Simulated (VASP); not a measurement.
A run of VASP 6.6.1:

File POSCAR:

```
GaAs
1.0
    0.0000000000      2.8230063118      2.8230063118
    2.8230063118      0.0000000000      2.8230063118
    2.8230063118      2.8230063118      0.0000000000
Ga As
1 1
Direct
    0.0000000000      0.0000000000      0.0000000000
    0.2500000000      0.2500000000      0.2500000000
```

File INCAR.step1:

```
ALGO     = Normal         # electronic algorithm
EDIFF    = 1E-5           # SCF threshold, eV
ENCUT    = 550            # plane-wave cutoff, eV
GGA      = PE             # functional
GGA_COMPAT= False        
ISMEAR   = 0              # smearing method
LASPH    = True           # aspherical terms in the spheres
LCHARG   = False          # write CHGCAR
LREAL    = False          # projectors in reciprocal space
LWAVE    = True           # write WAVECAR
NBANDS   = 16             # bands
NELM     = 120            # most SCF steps
PREC     = Accurate       # precision mode
SIGMA    = 0.02           # smearing width, eV
```

Contents of INCAR.step2:

```
ALGO     = Normal         # electronic algorithm
BPARAM   = 11.95        
CPARAM   = 0.0093       
EDIFF    = 1E-6           # SCF threshold, eV
ENCUT    = 550            # plane-wave cutoff, eV
GGA_COMPAT= False        
ISIF     = 2              # what is computed and relaxed
ISMEAR   = 0              # smearing method
ISTART   = 1            
IVDW_NL  = 2            
LASPH    = True           # aspherical terms in the spheres
LCHARG   = False          # write CHGCAR
LMIXTAU  = True         
LREAL    = False          # projectors in reciprocal space
LUSE_VDW = True         
LWAVE    = False          # write WAVECAR
METAGGA  = R2SCAN         # meta-GGA
NBANDS   = 16             # bands
NELM     = 120            # most SCF steps
PREC     = Accurate       # precision mode
SIGMA    = 0.02           # smearing width, eV
```

KPOINTS

```
k-points
0
Gamma
  8 8 8
```

Potentials or basis: VASP PAW PBE potentials, release 64 (Ga_d, As).

Launch:

```sh
$ cat potpaw_PBE.64/Ga_d/POTCAR potpaw_PBE.64/As/POTCAR > POTCAR
$ cp INCAR.step1 INCAR
$ mpirun -np 1 vasp_std > vasp.out
$ cp INCAR.step2 INCAR
$ mpirun -np 1 vasp_std > vasp.out
```

Hardware: 1 thread of Intel(R) Xeon(R) Processor (Emerald Rapids), with other jobs on the host.

Q: How long does it take, and how much memory?

A: Wall time 90 s on 1 thread of Intel(R) Xeon(R) Processor (Emerald Rapids) (shared host), peak memory 0.33 GiB. Counts: k points 29.
